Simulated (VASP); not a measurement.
Runs of VASP 6.6.1 on DyW2. The typed cell holds 3 atoms: a = 3.911 Å, b = 3.911 Å, c = 4.922 Å, α = 90.00°, β = 90.00°, γ = 120.00°. 

```csv
level,U,gap on the mesh (eV),pressure (GPa),moment (μB),largest force (eV/Å)
LDA,-,none,0.5,4.69,0.61
PBE,-,none,9.5,(b),0.87
PBE+D3(BJ),-,none,5.6,4.73,0.85
RPBE+U,W d U = 3.0 eV,none,15.4,(a),1.49
```

Alike in all rows: task single point; potentials or basis VASP PAW PBE potentials, release 64 (Dy, W_sv); spin collinear, ferromagnetic start; cell as given; k mesh 5 × 5 × 4; cutoff (eV) 520; smearing fermi-dirac 0.1 eV.

Q: Estimate the missing entries.

A: (a) 4.75; (b) 4.74.

Caveats: all runs use coarse meshes; the magnetic or orbital state may not be the lowest; spin-orbit coupling is left out, which moves the levels of the heavy elements; without U or exact exchange the f levels are misplaced, which can close gaps and shift moments and volumes (some runs); the PAW data sets were made with another functional, which shifts forces and pressure a little (some runs); pairwise dispersion overbinds metals, which lowers pressure and volume (some runs).

A k mesh can miss the band edges, and the runs leave out spin-orbit coupling on Dy, W.

A gap of «none» marks levels without a gap at the run's occupations.

Wall-clock times with 3 atoms in the input: LDA single point, 10 min; PBE single point, 18 min; PBE+D3(BJ) single point, 23 min; RPBE+U single point, 41 min. They ran on one MPI rank of Intel Xeon Platinum 8259CL (Skylake/Cascade Lake). Launch command: `mpirun -np 1 vasp_std > vasp.out`. This isn't a like-for-like benchmark. The hosts were shared with other jobs.
